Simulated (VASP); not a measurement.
# Ni: single point with r2SCAN+U

The system is Ni.

```xyz
1
Lattice="0.0000 1.7319 1.7319 1.7319 0.0000 1.7319 1.7319 1.7319 0.0000" Properties=species:S:1:pos:R:3 pbc="T T T"
Ni    0.0000    0.0000    0.0000
```

```yaml
Program: VASP 6.6.1
Task: single point
Functional: r2SCAN
Potentials_or_basis: VASP PAW PBE potentials, release 64 (Ni)
Cutoff: 520 eV
k_mesh: 11 × 11 × 11
Occupations: methfessel-paxton, width 0.0173 eV
Spin: no spin polarisation
Hubbard_terms: Ni d U = 3.0 eV
Dipole_correction: no
Further_INCAR_settings: ALGO = Normal; EDIFF = 1e-07; NBANDS = 11
```

```
Pressure               : -7.1 GPa
Band gap on the k mesh : zero (band 5 reaches 9.28 eV, above the bottom of band 6 at 7.85 eV)
```

Levels at points of the mesh, in eV from the Fermi level:
| k point | band 2 | band 3 | band 4 | band 5 | band 6 | band 7 | band 8 | band 9 |
| --- | --- | --- | --- | --- | --- | --- | --- | --- |
| (0.00, 0.00, 0.00) | -1.98 | -1.98 | -1.98 | -1.17 | -1.17 | 25.73 | 30.41 | 30.41 |

Eigenvalues of the final occupation matrices:
```
    site  spin  trace               eigenvalues
site 1 d     1   4.27  0.81 0.81 0.81 0.91 0.91
site 1 d     2   4.27  0.81 0.81 0.81 0.91 0.91
```

It took 14 s on 1 thread of Intel(R) Xeon(R) 6975P-C (Granite Rapids), on a shared host, peak memory 0.12 GiB.

Caveat: the PAW data sets were made with another functional, which shifts forces and pressure a little; the run has no spin polarisation; U without spin polarisation on a metal has little footing; the U is typed as a test and isn't derived for this compound. Spin polarisation is off, so any magnetic state and its effect on volume and gap are missing.
